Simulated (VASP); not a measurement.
# C (Fd-3m) in VASP: single point with r2SCAN

Aim: the single point of C with r2SCAN.

Everything below comes from runs of VASP 6.6.1. Logs are shortened: lines on timing, memory, paths and dates and some standing lists are left out, and cuts for length are marked.

## 1. The cell of the first run

Symmetry: Fd-3m, No. 227, cubic system. Conventional cell: a = 3.596 Å, b = 3.596 Å, c = 3.596 Å, α = 90.00°, β = 90.00°, γ = 90.00°. C (site symmetry -43m) has 4 C at 1.56 Å within 2.1 Å.

## 2. Single point, r2SCAN, collinear spin

POSCAR

```
C
1.0
    0.0000000000      1.7977680897      1.7977680897
    1.7977680897      0.0000000000      1.7977680897
    1.7977680897      1.7977680897      0.0000000000
C
2
Direct
    0.0000000000      0.0000000000      0.0000000000
    0.2500000000      0.2500000000      0.2500000000
```

INCAR.step1

```
SYSTEM = C
PREC = Accurate
ENCUT = 660
ISMEAR = 0
SIGMA = 0.02
LREAL = .FALSE.
LASPH = .TRUE.
NELM = 200
ISPIN = 2
MAGMOM = 2 -2
NBANDS = 15
GGA = PE
ALGO = Normal
EDIFF = 1E-5
LWAVE = .TRUE.
LCHARG = .FALSE.
GGA_COMPAT = .FALSE.
```

INCAR.step2

```
SYSTEM = C
PREC = Accurate
ENCUT = 660
EDIFF = 1E-6
ISMEAR = 0
SIGMA = 0.02
LREAL = .FALSE.
LASPH = .TRUE.
NELM = 200
ALGO = Normal
ISIF = 2
LWAVE = .FALSE.
LCHARG = .FALSE.
ISPIN = 2
MAGMOM = 2 -2
LORBIT = 11
METAGGA = R2SCAN
LMIXTAU = .TRUE.
NBANDS = 15
ISTART = 1
GGA_COMPAT = .FALSE.
```

KPOINTS

```
Automatic mesh
0
G
  12 12 12
  0 0 0
```

Potentials or basis: VASP PAW PBE potentials, release 64 (C).

On the command line:

```sh
$ cat potpaw_PBE.64/C/POTCAR > POTCAR
$ cp INCAR.step1 INCAR
$ mpirun -np 1 vasp_std > vasp.out
$ cp INCAR.step2 INCAR
$ mpirun -np 1 vasp_std > vasp.out
```

OUTCAR:

```text
SYSTEM = C
   PREC = Accurate
   ENCUT = 660
   EDIFF = 1E-6
   ISMEAR = 0
   LREAL = .FALSE.
   LASPH = .TRUE.
   NELM = 200
   ISIF = 2
   ISPIN = 2
   LORBIT = 11
   METAGGA = R2SCAN
   ISTART = 1

 ion  position               nearest neighbor table
   1  0.000  0.000  0.000-   2 1.56   2 1.56   2 1.56   2 1.56
   2  0.250  0.250  0.250-   1 1.56   1 1.56   1 1.56   1 1.56

  LATTYP: Found a face centered cubic cell.
 ALAT       =     3.5955361794

  Lattice vectors:

 A1 = (   0.0000000000,   1.7977680897,   1.7977680897)
 A2 = (   1.7977680897,   0.0000000000,   1.7977680897)
 A3 = (   1.7977680897,   1.7977680897,   0.0000000000)

Analysis of symmetry for initial positions (statically):
=====================================================================
 Subroutine PRICEL returns:
 Original cell was already a primitive cell.

 Routine SETGRP: Setting up the symmetry group for a
 face centered cubic supercell.

 Subroutine GETGRP returns: Found 48 space group operations
 (whereof 24 operations were pure point group operations)
 out of a pool of 48 trial point group operations.

The static configuration has the point symmetry T_d .
 The point group associated with its full space group is O_h .

Analysis of symmetry for dynamics (positions and initial velocities):
=====================================================================
 Subroutine PRICEL returns:
 Original cell was already a primitive cell.

 Routine SETGRP: Setting up the symmetry group for a
 face centered cubic supercell.

 Subroutine GETGRP returns: Found 48 space group operations
 (whereof 24 operations were pure point group operations)
 out of a pool of 48 trial point group operations.

The dynamic configuration has the point symmetry T_d .
 The point group associated with its full space group is O_h .

Analysis of structural, dynamic, and magnetic symmetry:
=====================================================================
 Subroutine PRICEL returns:
 Original cell was already a primitive cell.

 Routine SETGRP: Setting up the symmetry group for a
 face centered cubic supercell.

 Subroutine GETGRP returns: Found 48 space group operations
 (whereof 24 operations were pure point group operations)
 out of a pool of 48 trial point group operations.

The overall configuration has the point symmetry T_d .
 The point group associated with its full space group is O_h .

 Subroutine INISYM returns: Found 48 space group operations
 (whereof 24 operations are pure point group operations),
 and found     1 'primitive' translations

----------------------------------------------------------------------------------------

                                     Primitive cell

  volume of cell :      11.6207

  direct lattice vectors                    reciprocal lattice vectors
     0.000000000  1.797768090  1.797768090    -0.278122636  0.278122636  0.278122636
     1.797768090  0.000000000  1.797768090     0.278122636 -0.278122636  0.278122636
     1.797768090  1.797768090  0.000000000     0.278122636  0.278122636 -0.278122636

  length of vectors
     2.542428014  2.542428014  2.542428014     0.481722536  0.481722536  0.481722536

  position of ions in fractional coordinates (direct lattice)
     0.000000000  0.000000000  0.000000000
     0.250000000  0.250000000  0.250000000

  ion indices of the primitive-cell ions
   primitive index   ion index
                 1           1
                 2           2

----------------------------------------------------------------------------------------

 KPOINTS: Automatic mesh

Automatic generation of k-mesh.
 Grid dimensions read from file:
 generate k-points for:   12   12   12

 Generating k-lattice:

  Cartesian coordinates                     Fractional coordinates (reciprocal lattice)
    -0.023176886  0.023176886  0.023176886     0.083333333  0.000000000  0.000000000
     0.023176886 -0.023176886  0.023176886     0.000000000  0.083333333  0.000000000
     0.023176886  0.023176886 -0.023176886     0.000000000  0.000000000  0.083333333

  Length of vectors
     0.040143545  0.040143545  0.040143545

  Shift w.r.t. Gamma in fractional coordinates (k-lattice)
[... 38 lines left out ...]
   dimension x,y,z NGXF=    48 NGYF=   48 NGZF=   48
   ions per type =               2
   NGX,Y,Z   is equivalent  to a cutoff of  15.69, 15.69, 15.69 a.u.
   NGXF,Y,Z  is equivalent  to a cutoff of  31.39, 31.39, 31.39 a.u.
 SYSTEM =  C
   PREC   = accura    normal or accurate (medium, high low for compatibility)
   ISTART =      1    job   : 0-new  1-cont  2-samecut
   ICHARG =      0    charge: 1-file 2-atom 10-const
   ISPIN  =      2    spin polarized calculation?
   LNONCOLLINEAR =      F non collinear calculations
   LSORBIT =      F    spin-orbit coupling
   LASPH  =      T    aspherical Exc in radial PAW
   ENCUT  =  660.0 eV  48.51 Ry    6.96 a.u.   5.33  5.33  5.33*2*pi/ulx,y,z
   NELM   =    200;   NELMIN=  2; NELMDL=  0     # of ELM steps
   EDIFF  = 0.1E-05   stopping-criterion for ELM
   LREAL  =      F    real-space projection
   EDIFFG = 0.1E-04   stopping-criterion for IOM
   NSW    =      0    number of steps for IOM
   IBRION =     -1    ionic relax: 0-MD 1-quasi-New 2-CG
   NFREE  =      0    steps in history (QN), initial steepest desc. (CG)
   ISIF   =      2    stress and relaxation
   ISYM   =      2    0-nonsym 1-usesym 2-fastsym
   POTIM  = 0.5000    time-step for ionic-motion
   TEBEG  =    0.0;   TEEND  =   0.0 temperature during run
   PSTRESS=    0.0 pullay stress
   NELECT =       8.0000    total number of electrons
   NUPDOWN=      -1.0000    fix difference up-down
   EMIN   =  10.00;   EMAX   =-10.00  energy-range for DOS
   EFERMI =   0.00;   METHOD = LEGACY
   ISMEAR =     0;   SIGMA  =   0.02  broadening in eV -4-tet -1-fermi 0-gaus
   EFERMI_NEDOS =   21; number of points for ismear=-14 and -15
   IALGO  =     38    algorithm
   IMIX   =      4    mixing-type and parameters
     AMIX     =   0.40;   BMIX     =  1.00
     AMIX_MAG =   1.60;   BMIX_MAG =  1.00
  volume/ion in A,a.u.               =       5.81        39.21
  Fermi-wavevector in a.u.,A,eV,Ry     =   1.445532  2.731660 28.430243  2.089564
  Thomas-Fermi vector in A             =   2.563704
   LORBIT       =     11    0 simple, 1 ext, 2 COOP (PROOUT), +10 PAW based schemes
   METAGGA = R2SCAN    functional components
   LHFCALC =     F    Hartree Fock is set to
   AEXX    =    0.0000 exact exchange contribution
   IVDW    =     0    specifies the selected vdW correction
   LEPSILON=     F    determine dielectric tensor
   LRPA    =     F    only Hartree local field effects (RPA)
 spin polarized calculation
 Gauss-broadening in eV      SIGMA  =   0.02
  energy-cutoff  :      660.00
  volume of cell :       11.62
 maximum number of plane-waves:       459
 NGX is ok and might be reduce to    24

 number of electron       8.0000000 magnetization       0.0000000

 number of electron       8.0000000 magnetization      -0.0000000

 Free energy of the ion-electron system (eV)
  ---------------------------------------------------
  ext. energy  EPLUGINS =         0.00000000
  ---------------------------------------------------
  free energy    TOTEN  =       -19.65724983 eV

  energy without entropy =      -19.65724983  energy(sigma->0) =      -19.65724983

 E-fermi :   9.6077     XC(G=0): -14.1249

 val. band max:        9.3625814596   @ k =   0.0000   0.0000   0.0000
 cond. band min:      13.6499847848   @ k =   0.3333   0.3333   0.0000
 fundamental gap:      4.2874033251
 Fermi energy:         9.6076893271

 spin component 1

 k-point     1 :       0.0000    0.0000    0.0000
  band No.  band energies     occupation
      1     -13.0005      1.00000
      2       9.3626      1.00000
      3       9.3626      1.00000
      4       9.3626      1.00000
      5      15.1316      0.00000
      6      15.1316      0.00000
      7      15.1316      0.00000
      8      22.6055      0.00000
      9      29.4305      0.00000
     10      36.4862      0.00000
     11      36.4862      0.00000
     12      37.9305      0.00000
     13      37.9305      0.00000
     14      37.9305      0.00000
[... 403 lines left out ...]
      4       5.6415      1.00000
      5      17.1529      0.00000
      6      19.9676      0.00000
      7      20.7602      0.00000
      8      25.4430      0.00000
      9      29.6301      0.00000
     10      34.3552      0.00000
     11      34.8787      0.00000
     12      38.9945      0.00000
     13      47.4396      0.00000
     14      48.5866      0.00000
     15      54.0599      0.00000

 [... further k-points ...]

 spin component 2

 k-point     1 :       0.0000    0.0000    0.0000
  band No.  band energies     occupation
      1     -13.0005      1.00000
      2       9.3626      1.00000
      3       9.3626      1.00000
      4       9.3626      1.00000
      5      15.1316      0.00000
      6      15.1316      0.00000
      7      15.1316      0.00000
      8      22.6055      0.00000
      9      29.4305      0.00000
     10      36.4862      0.00000
     11      36.4862      0.00000
     12      37.9305      0.00000
     13      37.9305      0.00000
     14      37.9305      0.00000
[... 403 lines left out ...]
      4       5.6415      1.00000
      5      17.1529      0.00000
      6      19.9676      0.00000
      7      20.7602      0.00000
      8      25.4430      0.00000
      9      29.6301      0.00000
     10      34.3552      0.00000
     11      34.8787      0.00000
     12      38.9945      0.00000
     13      47.4396      0.00000
     14      48.5866      0.00000
     15      54.0599      0.00000

 [... further k-points ...]
[... 5 lines left out ...]
  --------------------------------------------------------------------------------------
  -------------------------------------------------------------------------------------
  Total       -0.9089239     -0.9089239     -0.9089239     -0.0000000      0.0000000     -0.0000000
  in kB     -125.3161700   -125.3161700   -125.3161700     -0.0000000      0.0000000     -0.0000000
  external PRESSURE =    -125.3161700 kB  Pullay stress =       0.0000000 kB

 VOLUME and BASIS-vectors are now :
 -----------------------------------------------------------------------------
  energy-cutoff  :      660.00
  volume of cell :       11.62
      direct lattice vectors                 reciprocal lattice vectors
     0.000000000  1.797768090  1.797768090    -0.278122636  0.278122636  0.278122636
     1.797768090  0.000000000  1.797768090     0.278122636 -0.278122636  0.278122636
     1.797768090  1.797768090  0.000000000     0.278122636  0.278122636 -0.278122636

 POSITION                                       TOTAL-FORCE (eV/Angst)
 -----------------------------------------------------------------------------------
      0.00000      0.00000      0.00000         0.000000     -0.000000     -0.000000
      0.89888      0.89888      0.89888        -0.000000      0.000000      0.000000
 -----------------------------------------------------------------------------------
    total drift:                               -0.000000      0.000000      0.000000

  FREE ENERGIE OF THE ION-ELECTRON SYSTEM (eV)
  ---------------------------------------------------
  free  energy   TOTEN  =       -19.6572498326 eV

  energy  without entropy=      -19.6572498326  energy(sigma->0) =      -19.65724983

 total charge

# of ion       s       p       d       tot
------------------------------------------
    1        0.839   1.714   0.000   2.553
    2        0.839   1.714   0.000   2.553
--------------------------------------------------
tot          1.678   3.428   0.000   5.105

 magnetization (x)

# of ion       s       p       d       tot
------------------------------------------
    1       -0.000  -0.000   0.000  -0.000
    2        0.000   0.000   0.000   0.000
--------------------------------------------------
tot          0.000   0.000   0.000   0.000
```

Run time: 94 s. Hardware: 1 thread of Intel Xeon 8481C, shared host; peak memory 0.16 GiB.

Results:

```
Free energy                                           : -19.6572 eV
Pressure                                              : -12.5 GPa
Band gap on the k mesh                                : 4.29 eV (least direct gap 5.77 eV)
Net moment                                            : 0.00 μB per cell
Valence electrons inside the program's atomic spheres : C 2.55
```

Caveat: the cell stands under tension; the PAW data sets were made with another functional, which shifts forces and pressure a little. A k mesh can miss the band edges.
